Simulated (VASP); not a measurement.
# Si4N (P-4m2) in VASP: single point with PBE

Aim: the single point of Si4N with PBE.

All numbers are computed with VASP 6.6.1; they aren't measurements. Logs are shortened: lines on timing, memory, paths and dates and some standing lists are left out, and cuts for length are marked.

## Step 1: The cell of the first run

It takes space group P-4m2 (No. 115, tetragonal). Conventional cell: a = 4.667 Å, b = 4.667 Å, c = 3.748 Å, α = 90.00°, β = 90.00°, γ = 90.00°. Si (site symmetry m) has 6 Si at 2.25 to 2.55 Å and 2 N at 2.75 Å within 3.0 Å. N (site symmetry -4m2) has 8 Si at 2.75 Å within 3.6 Å.

The cell was generated, and may not be a known phase.

## Step 2: Single point, PBE

The input, INCAR:

```
SYSTEM = Si4N
ALGO     = Normal         ! electronic algorithm
EDIFF    = 1E-6           ! SCF threshold, eV
ENCUT    = 600            ! plane-wave cutoff, eV
GGA      = PE             ! functional
GGA_COMPAT= .FALSE.      
ISIF     = 2              ! what is computed and relaxed
ISMEAR   = 0              ! smearing method
LASPH    = .TRUE.         ! aspherical terms in the spheres
LCHARG   = .FALSE.        ! write CHGCAR
LREAL    = .FALSE.        ! projectors in reciprocal space
LWAVE    = .FALSE.        ! write WAVECAR
NBANDS   = 18             ! bands
NELM     = 120            ! most SCF steps
PREC     = Accurate       ! precision mode
SIGMA    = 0.2            ! smearing width, eV
```

The input, KPOINTS:

```
k-points
0
G
  4 4 4
  0 0 0
```

The input, POSCAR:

```
Si4N
1.0
    4.6671362515      0.0000000000      0.0000000000
    0.0000000000      4.6671362515      0.0000000000
    0.0000000000      0.0000000000      3.7476006315
Si N
4 1
Direct
    0.7586398245      0.5000000000      0.7479478803
    0.2413601755      0.5000000000      0.7479478803
    0.5000000000      0.2413601755      0.2520521197
    0.5000000000      0.7586398245      0.2520521197
    0.0000000000      0.0000000000      0.5000000000
```

Potentials or basis: VASP PAW PBE potentials, release 64 (Si, N).

Command:

```bash
> cat potpaw_PBE.64/Si/POTCAR potpaw_PBE.64/N/POTCAR > POTCAR
> mpirun -np 1 vasp_std > vasp.out
```

OUTCAR:

```text
SYSTEM = Si4N
   EDIFF = 1E-6
   ENCUT = 600
   GGA = PE
   ISIF = 2
   ISMEAR = 0
   LASPH = .TRUE.
   LREAL = .FALSE.
   NELM = 120
   PREC = Accurate

 ion  position               nearest neighbor table
   1  0.759  0.500  0.748-   2 2.25   2 2.41   4 2.52   3 2.52   3 2.55   4 2.55
   2  0.241  0.500  0.748-   1 2.25   1 2.41   3 2.52   4 2.52   4 2.55   3 2.55
   3  0.500  0.241  0.252-   4 2.25   4 2.41   2 2.52   1 2.52   1 2.55   2 2.55
   4  0.500  0.759  0.252-   3 2.25   3 2.41   1 2.52   2 2.52   2 2.55   1 2.55
   5  0.000  0.000  0.500-

  LATTYP: Found a simple tetragonal cell.
 ALAT       =     4.6671362515
 C/A-ratio  =     0.8029764784

  Lattice vectors:

 A1 = (   4.6671362515,   0.0000000000,   0.0000000000)
 A2 = (   0.0000000000,   4.6671362515,   0.0000000000)
 A3 = (   0.0000000000,   0.0000000000,   3.7476006315)

Analysis of symmetry for initial positions (statically):
=====================================================================
 Subroutine PRICEL returns:
 Original cell was already a primitive cell.

 Routine SETGRP: Setting up the symmetry group for a
 simple tetragonal supercell.

 Subroutine GETGRP returns: Found  8 space group operations
 (whereof  8 operations were pure point group operations)
 out of a pool of 16 trial point group operations.

The static configuration has the point symmetry D_2d.

Analysis of symmetry for dynamics (positions and initial velocities):
=====================================================================
 Subroutine PRICEL returns:
 Original cell was already a primitive cell.

 Routine SETGRP: Setting up the symmetry group for a
 simple tetragonal supercell.

 Subroutine GETGRP returns: Found  8 space group operations
 (whereof  8 operations were pure point group operations)
 out of a pool of 16 trial point group operations.

The dynamic configuration has the point symmetry D_2d.

 Subroutine INISYM returns: Found  8 space group operations
 (whereof  8 operations are pure point group operations),
 and found     1 'primitive' translations

----------------------------------------------------------------------------------------

                                     Primitive cell

  volume of cell :      81.6308

  direct lattice vectors                    reciprocal lattice vectors
     4.667136251  0.000000000  0.000000000     0.214264154  0.000000000  0.000000000
     0.000000000  4.667136251  0.000000000     0.000000000  0.214264154  0.000000000
     0.000000000  0.000000000  3.747600632     0.000000000  0.000000000  0.266837398

  length of vectors
     4.667136251  4.667136251  3.747600632     0.214264154  0.214264154  0.266837398

  position of ions in fractional coordinates (direct lattice)
     0.758639825  0.500000000  0.747947880
     0.241360175  0.500000000  0.747947880
     0.500000000  0.241360175  0.252052120
     0.500000000  0.758639825  0.252052120
     0.000000000  0.000000000  0.500000000

  ion indices of the primitive-cell ions
   primitive index   ion index
                 1           1
                 2           2
                 3           3
                 4           4
                 5           5

----------------------------------------------------------------------------------------

 KPOINTS: k-points

Automatic generation of k-mesh.
 Grid dimensions read from file:
 generate k-points for:    4    4    4

 Generating k-lattice:

  Cartesian coordinates                     Fractional coordinates (reciprocal lattice)
     0.053566038  0.000000000  0.000000000     0.250000000  0.000000000  0.000000000
     0.000000000  0.053566038  0.000000000     0.000000000  0.250000000  0.000000000
     0.000000000  0.000000000  0.066709349     0.000000000  0.000000000  0.250000000

  Length of vectors
     0.053566038  0.053566038  0.066709349

  Shift w.r.t. Gamma in fractional coordinates (k-lattice)
     0.000000000  0.000000000  0.000000000

 Subroutine IBZKPT returns following result:
 ===========================================

 Found     18 irreducible k-points:

 Following reciprocal coordinates:
            Coordinates               Weight
  0.000000  0.000000  0.000000      1.000000
  0.250000  0.000000  0.000000      4.000000
  0.500000  0.000000  0.000000      2.000000
  0.250000  0.250000  0.000000      4.000000
  0.500000  0.250000  0.000000      4.000000
  0.500000  0.500000  0.000000      1.000000
[... 10 lines left out ...]
  0.500000  0.250000  0.500000      4.000000
  0.500000  0.500000  0.500000      1.000000
   k-points           NKPTS =     18   k-points in BZ     NKDIM =     18   number of bands    NBANDS=     18
   number of dos      NEDOS =    301   number of ions     NIONS =      5
   total plane-waves  NPLWV =  48000
   dimension x,y,z NGX =    40 NGY =   40 NGZ =   30
   dimension x,y,z NGXF=    80 NGYF=   80 NGZF=   60
   ions per type =               4   1
   NGX,Y,Z   is equivalent  to a cutoff of  14.25, 14.25, 13.31 a.u.
   NGXF,Y,Z  is equivalent  to a cutoff of  28.50, 28.50, 26.62 a.u.
 SYSTEM =  Si4N
   PREC   = accura    normal or accurate (medium, high low for compatibility)
   ISTART =      0    job   : 0-new  1-cont  2-samecut
   ICHARG =      2    charge: 1-file 2-atom 10-const
   ISPIN  =      1    spin polarized calculation?
   LNONCOLLINEAR =      F non collinear calculations
   LSORBIT =      F    spin-orbit coupling
   LASPH  =      T    aspherical Exc in radial PAW
   ENCUT  =  600.0 eV  44.10 Ry    6.64 a.u.   9.32  9.32  7.48*2*pi/ulx,y,z
   NELM   =    120;   NELMIN=  2; NELMDL= -5     # of ELM steps
   EDIFF  = 0.1E-05   stopping-criterion for ELM
   LREAL  =      F    real-space projection
   EDIFFG = 0.1E-04   stopping-criterion for IOM
   NSW    =      0    number of steps for IOM
   IBRION =     -1    ionic relax: 0-MD 1-quasi-New 2-CG
   NFREE  =      0    steps in history (QN), initial steepest desc. (CG)
   ISIF   =      2    stress and relaxation
   ISYM   =      2    0-nonsym 1-usesym 2-fastsym
   POTIM  = 0.5000    time-step for ionic-motion
   TEBEG  =    0.0;   TEEND  =   0.0 temperature during run
   PSTRESS=    0.0 pullay stress
   NELECT =      21.0000    total number of electrons
   NUPDOWN=      -1.0000    fix difference up-down
   EMIN   =  10.00;   EMAX   =-10.00  energy-range for DOS
   EFERMI =   0.00;   METHOD = LEGACY
   ISMEAR =     0;   SIGMA  =   0.20  broadening in eV -4-tet -1-fermi 0-gaus
   EFERMI_NEDOS =   21; number of points for ismear=-14 and -15
   IALGO  =     38    algorithm
   IMIX   =      4    mixing-type and parameters
     AMIX     =   0.40;   BMIX     =  1.00
     AMIX_MAG =   1.60;   BMIX_MAG =  1.00
  volume/ion in A,a.u.               =      16.33       110.17
  Fermi-wavevector in a.u.,A,eV,Ry     =   1.041190  1.967563 14.749748  1.084076
  Thomas-Fermi vector in A             =   2.175799
   LORBIT       =      0    0 simple, 1 ext, 2 COOP (PROOUT), +10 PAW based schemes
   GGA     = PE    functional components
   LHFCALC =     F    Hartree Fock is set to
   AEXX    =    0.0000 exact exchange contribution
   IVDW    =     0    specifies the selected vdW correction
   LEPSILON=     F    determine dielectric tensor
   LRPA    =     F    only Hartree local field effects (RPA)
 non-spin polarized calculation
 Gauss-broadening in eV      SIGMA  =   0.20
  energy-cutoff  :      600.00
  volume of cell :       81.63
 maximum number of plane-waves:      2743
 NGX is ok and might be reduce to    40

 number of electron      21.0000001 magnetization

 Free energy of the ion-electron system (eV)
  ---------------------------------------------------
  ext. energy  EPLUGINS =         0.00000000
  ---------------------------------------------------
  free energy    TOTEN  =       -23.60338381 eV

  energy without entropy =      -23.53975571  energy(sigma->0) =      -23.57156976

 E-fermi :   6.2708     XC(G=0): -10.0792

 val. band max:        6.2247770106   @ k =   0.2500   0.0000   0.0000
 cond. band min:       6.3030893890   @ k =   0.0000   0.0000   0.5000
 fundamental gap:      0.0783123785
 Fermi energy:         6.2707849088

 k-point     1 :       0.0000    0.0000    0.0000
  band No.  band energies     occupation
      1      -7.6961      2.00000
      2      -5.1974      2.00000
      3      -0.4983      2.00000
      4       0.1443      2.00000
      5       0.1443      2.00000
      6       1.6413      2.00000
[... 10 lines left out ...]
     17      10.6188      0.00000
     18      11.7582      0.00000

 k-point     2 :       0.2500    0.0000    0.0000
  band No.  band energies     occupation
      1      -7.3809      2.00000
      2      -5.5714      2.00000
      3      -1.6498      2.00000
      4       0.4441      2.00000
      5       0.5853      2.00000
      6       2.4545      2.00000
[... 10 lines left out ...]
     17      11.0929      0.00000
     18      12.2786      0.00000

 k-point     3 :       0.5000    0.0000    0.0000
  band No.  band energies     occupation
      1      -6.5494      2.00000
      2      -6.5121      2.00000
      3      -1.9755      2.00000
      4       0.1117      2.00000
      5       0.9314      2.00000
      6       2.6450      2.00000
[... 10 lines left out ...]
     17      11.6156      0.00000
     18      11.9085      0.00000

 k-point     4 :       0.2500    0.2500    0.0000
  band No.  band energies     occupation
      1      -7.0856      2.00000
      2      -5.6956      2.00000
      3      -2.2914      2.00000
      4      -1.0786      2.00000
      5       2.4091      2.00000
      6       2.8426      2.00000
[... 10 lines left out ...]
     17      11.8552      0.00000
     18      12.8567      0.00000

 k-point     5 :       0.5000    0.2500    0.0000
  band No.  band energies     occupation
      1      -6.4096      2.00000
      2      -6.2545      2.00000
      3      -2.5233      2.00000
      4      -1.9282      2.00000
      5       2.8577      2.00000
      6       3.4791      2.00000
[... 10 lines left out ...]
     17      11.2817      0.00000
     18      12.3385      0.00000

 k-point     6 :       0.5000    0.5000    0.0000
  band No.  band energies     occupation
      1      -6.2450      2.00000
      2      -5.9007      2.00000
      3      -3.0140      2.00000
      4      -3.0140      2.00000
      5       3.1633      2.00000
      6       4.8055      2.00000
[... 181 lines left out ...]
 k-point    15 :       0.5000    0.0000    0.5000
  band No.  band energies     occupation
      1      -6.2523      2.00000
      2      -4.4059      2.00000
      3      -3.6400      2.00000
      4      -1.4227      2.00000
      5       1.3493      2.00000
      6       1.7435      2.00000
[... 10 lines left out ...]
     17      10.9306      0.00000
     18      13.0252      0.00000

 k-point    16 :       0.2500    0.2500    0.5000
  band No.  band energies     occupation
      1      -6.3414      2.00000
      2      -4.0032      2.00000
      3      -3.8885      2.00000
      4      -0.6924      2.00000
      5      -0.2421      2.00000
      6       1.6549      2.00000
[... 10 lines left out ...]
     17      13.0076      0.00000
     18      13.7737      0.00000

 k-point    17 :       0.5000    0.2500    0.5000
  band No.  band energies     occupation
      1      -6.1633      2.00000
      2      -4.0596      2.00000
      3      -3.5002      2.00000
      4      -1.6461      2.00000
      5      -0.5406      2.00000
      6       1.3912      2.00000
[... 10 lines left out ...]
     17      11.5723      0.00000
     18      12.7165      0.00000

 k-point    18 :       0.5000    0.5000    0.5000
  band No.  band energies     occupation
      1      -6.0662      2.00000
      2      -3.5067      2.00000
      3      -3.2687      2.00000
      4      -1.9056      2.00000
      5      -1.9056      2.00000
      6       1.4599      2.00000
[... 10 lines left out ...]
     17      12.4975      0.00000
     18      12.4975      0.00000

------------------------ aborting loop because EDIFF is reached ----------------------------------------

  FORCE on cell =-STRESS in cart. coord.  units (eV):
  Direction    XX          YY          ZZ          XY          YZ          ZX
  --------------------------------------------------------------------------------------
  -------------------------------------------------------------------------------------
  Total       -0.1011138     -0.1011138      0.0040172      0.0000000     -0.0000000      0.0000000
  in kB       -1.9845709     -1.9845709      0.0788465      0.0000000     -0.0000000      0.0000000
  external PRESSURE =      -1.2967651 kB  Pullay stress =       0.0000000 kB

 VOLUME and BASIS-vectors are now :
 -----------------------------------------------------------------------------
  energy-cutoff  :      600.00
  volume of cell :       81.63
      direct lattice vectors                 reciprocal lattice vectors
     4.667136251  0.000000000  0.000000000     0.214264154  0.000000000  0.000000000
     0.000000000  4.667136251  0.000000000     0.000000000  0.214264154  0.000000000
     0.000000000  0.000000000  3.747600632     0.000000000  0.000000000  0.266837398

 POSITION                                       TOTAL-FORCE (eV/Angst)
 -----------------------------------------------------------------------------------
      3.54068      2.33357      2.80301         0.003360     -0.000000     -0.020092
      1.12646      2.33357      2.80301        -0.003360     -0.000000     -0.020092
      2.33357      1.12646      0.94459         0.000000     -0.003360      0.020092
      2.33357      3.54068      0.94459         0.000000      0.003360      0.020092
      0.00000      0.00000      1.87380         0.000000     -0.000000      0.000000
 -----------------------------------------------------------------------------------
    total drift:                                0.000000      0.000000      0.000000

  FREE ENERGIE OF THE ION-ELECTRON SYSTEM (eV)
  ---------------------------------------------------
  free  energy   TOTEN  =       -23.6033838074 eV

  energy  without entropy=      -23.5397557146  energy(sigma->0) =      -23.57156976
```

Run time: 28 s. Hardware: 1 thread of Intel Xeon 8481C, shared host; peak memory 0.21 GiB.

What came out:

```yaml
Free_energy: -23.6034 eV
Pressure: -0.1 GPa
Largest_force: 0.020 eV/Å
Band_gap_on_the_k_mesh: zero (an odd number of electrons rules out a gap without spin polarisation)
```

Forces on the atoms (eV/Å):
```
Si   0.003  0.000 -0.020
Si  -0.003  0.000 -0.020
Si   0.000 -0.003  0.020
Si   0.000  0.003  0.020
N    0.000  0.000  0.000
```

Levels at points of the mesh, in eV from the Fermi level:
| k point | band 7 | band 8 | band 9 | band 10 | band 11 | band 12 | band 13 | band 14 |
| --- | --- | --- | --- | --- | --- | --- | --- | --- |
| (0.00, 0.00, 0.00) | -3.72 | -1.66 | -1.06 | -1.06 | 0.10 | 0.44 | 2.82 | 2.82 |
| (0.50, 0.00, 0.00) | -3.62 | -1.70 | -1.56 | -0.09 | 0.35 | 0.48 | 2.29 | 2.99 |
| (0.50, 0.50, 0.00) | -1.34 | -0.96 | -0.96 | -0.74 | -0.38 | -0.38 | 1.49 | 1.49 |
| (0.00, 0.00, 0.50) | -4.31 | -3.21 | -3.21 | -1.31 | 0.03 | 0.03 | 1.34 | 1.64 |
| (0.50, 0.00, 0.50) | -3.13 | -2.82 | -2.64 | -1.16 | -0.74 | 0.96 | 2.17 | 2.38 |
| (0.50, 0.50, 0.50) | -4.81 | -2.96 | 0.47 | 0.47 | 1.16 | 2.36 | 2.68 | 2.68 |

Caveat: the k points lie up to 0.42 Å⁻¹ apart, too coarse for converged energies and pressures of a metal; an odd number of electrons without spin polarisation forces a metal; a magnetic or distorted state may lie lower.

The gap in the log of VASP goes by the Fermi energy; the results here count the filled bands.